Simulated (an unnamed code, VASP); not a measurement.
## Ti4C3 in VASP and in the unnamed code

The input INCAR:

```
SYSTEM = Ti4C3
ALGO     = Normal         ! electronic algorithm
EDIFF    = 1E-7           ! SCF threshold, eV
ENCUT    = 520            ! plane-wave cutoff, eV
GGA      = PE             ! functional
ISIF     = 2              ! what is computed and relaxed
ISMEAR   = 0              ! smearing method
LASPH    = .TRUE.         ! aspherical terms in the spheres
LCHARG   = .TRUE.         ! write CHGCAR
LELF     = .TRUE.         ! ELF
LREAL    = .FALSE.        ! projectors in reciprocal space
LVHAR    = .TRUE.       
LWAVE    = .FALSE.        ! write WAVECAR
NBANDS   = 39             ! bands
NELM     = 100            ! most SCF steps
PREC     = Accurate       ! precision mode
SIGMA    = 0.1            ! smearing width, eV
```

Contents of KPOINTS:

```
k-points
0
G
  10 10 10
  0 0 0
```

Contents of POSCAR:

```
Ti4C3
1.0
    4.3530190556      0.0000000000      0.0000000000
    0.0000000000      4.3530190556      0.0000000000
    0.0000000000      0.0000000000      4.3530190556
Ti C
4 3
Direct
    0.0000000000      0.0000000000      0.0000000000
    0.0000000000      0.5000000000      0.5000000000
    0.5000000000      0.0000000000      0.5000000000
    0.5000000000      0.5000000000      0.0000000000
    0.5000000000      0.0000000000      0.0000000000
    0.0000000000      0.5000000000      0.0000000000
    0.0000000000      0.0000000000      0.5000000000
```

Input for the unnamed code:

```yaml
crystal:
  lattice:
    - [4.3530190556, 0.0, 0.0]
    - [0.0, 4.3530190556, 0.0]
    - [0.0, 0.0, 4.3530190556]
  atoms:
    - { symbol: Ti, position: [0.0, 0.0, 0.0] }
    - { symbol: Ti, position: [0.0, 0.5, 0.5] }
    - { symbol: Ti, position: [0.5, 0.0, 0.5] }
    - { symbol: Ti, position: [0.5, 0.5, 0.0] }
    - { symbol: C, position: [0.5, 0.0, 0.0] }
    - { symbol: C, position: [0.0, 0.5, 0.0] }
    - { symbol: C, position: [0.0, 0.0, 0.5] }
basis:
  ecutwfc: 420
kpoints:
  mp_grid: { grid: [10, 10, 10] }
hamiltonian:
  xc: pbe
scf:
  occupations: { method: gaussian, width: 0.1 }
output:
  forces: true
  stress: true
  eigenvalues: true
```

Alike in both runs: task single point; functional PBE; k mesh 10 × 10 × 10; occupations gaussian, width 0.1 eV; no spin polarisation.

```csv
,VASP,unnamed code
version,VASP 6.6.1,unnamed code
potentials or method,"VASP PAW PBE potentials, release 64 (Ti_sv, C)","scalar-relativistic, plane waves, PAW"
plane-wave cutoff (eV),520,420
valence electrons in the cell,60,60
```

```csv
,VASP,unnamed code,unnamed code less VASP
gap on the k mesh at the Fermi level (eV),none,none,-
pressure (GPa),-5.9,-6.1,-0.18
```

A gap of «none» marks a metal or a gap that the smearing closes.

How long it took:

- unnamed code: 4.5 s of wall time on 1 thread of an Intel Xeon 6975P-C (Granite Rapids), started by `dft run input.yaml --threads 1 --pin off --max-ram 2048MiB --backend cpu --events-out ev --progress --plain --runs-dir out`.

Each run was timed once on a host shared with other jobs, which can slow it. A time includes anything else that the run computed. The unnamed code was a development build. These times show the scale of the cost.
